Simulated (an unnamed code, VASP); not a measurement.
AlRu: VASP beside the unnamed code

```
CELL_PARAMETERS angstrom
3.00400 0.00000 0.00000
0.00000 4.24829 0.00000
0.00000 0.00000 28.46243
ATOMIC_POSITIONS crystal
Ru 0.00000 0.00000 0.21080
Ru 0.00000 0.50000 0.28629
Ru 0.00000 0.00000 0.35811
Ru 0.00000 0.50000 0.44332
Al 0.50000 0.50000 0.21080
Al 0.50000 0.00000 0.28380
Al 0.50000 0.50000 0.36127
Al 0.50000 0.00000 0.42725
```

Alike in both runs: task single point; functional PBE; dispersion D3(BJ); k mesh 12 × 8 × 1; occupations methfessel-paxton of order 1, width 0.1 eV; no spin polarisation.

```csv
,VASP,unnamed code
version,VASP 6.6.1,unnamed code
potentials or method,"VASP PAW PBE potentials, release 64 (Ru_pv, Al)","scalar-relativistic, plane waves, PAW"
plane-wave cutoff (eV),400,420
valence electrons in the cell,68,76
```

```tsv
	VASP	unnamed code	unnamed code less VASP
gap on the k mesh at the Fermi level (eV)	none	none	-
rms of the force components (eV/Å)	0.459	0.459	-0.0007
```

A gap of «none» marks a metal or a gap that the smearing closes. VASP's potentials hold 68 valence electrons a cell and the unnamed code's 76, so a difference there can come from the potentials and not from the codes. The unnamed code's warnings: xc potential rough in thin density.

Run times:

|  | VASP | unnamed code |
| --- | --- | --- |
| wall time | not given | 21 s |
| run on | 1 core | 4 threads |
| processor | virtual AMD Turin | Intel Xeon Platinum 8259CL (Skylake/Cascade Lake) |
| launch command | `mpirun -np 1 vasp_std > vasp.out` | `dft run input.yaml --threads 4 --pin off --max-ram 10240MiB --backend cpu --events-out ev --progress --plain --runs-dir out` |

Each time is that of a single run on a host shared with other jobs, which can slow it. A run may also have computed things that aren't shown. The unnamed code was a development build.
